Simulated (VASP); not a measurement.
Write the native input for VASP 6.6.1 that does the following.

| Quantity | Value |
| --- | --- |
| Task | single point |
| Functional | BLYP |
| Potentials or basis | VASP PAW PBE potentials, release 64 (Mn_pv) |
| Cutoff | 520 eV |
| k mesh | 15 × 15 × 15 |
| Occupations | fermi-dirac, width 0.1 eV |
| Spin | no spin polarisation |
| Dipole correction | no |
| Further INCAR settings | ALGO = Normal; EDIFF = 1e-06; NBANDS = 12 |

The structure of Mn lies in POSCAR:

```
Mn
1.0
    2.2835545514      0.0000000000      0.0000000000
    0.0000000000      2.2835545514      0.0000000000
    0.0000000000      0.0000000000      2.2835545514
Mn
1
Direct
    0.0000000000      0.0000000000      0.0000000000
```

This cell differs from its parent crystal: volume scaled by 0.96.

One way to write it, as run:

INCAR

```
PREC = Accurate ; ENCUT = 520
EDIFF = 1E-6 ; ISMEAR = -1
SIGMA = 0.1 ; LREAL = F
LASPH = T ; NELM = 100
ALGO = Normal ; ISIF = 2
LWAVE = F ; LCHARG = F
GGA = B5 ; ALDAX = 1.0
AGGAX = 1.0 ; AGGAC = 1.0
ALDAC = 0.0 ; NBANDS = 12
```

KPOINTS

```
Automatic mesh
0
Gamma
  15 15 15
```

Potentials or basis: VASP PAW PBE potentials, release 64 (Mn_pv).

Launch:

```sh
$ cat potpaw_PBE.64/Mn_pv/POTCAR > POTCAR
$ mpirun -np 1 vasp_std > vasp.out
```

It gave:

```yaml
Pressure: 8.7 GPa
```

Caveat: the PAW data sets were made with another functional, which shifts forces and pressure a little; the run has no spin polarisation.

Wall time 33 s on 1 thread of AMD EPYC 7R13, on a shared host, peak memory 0.1 GiB.
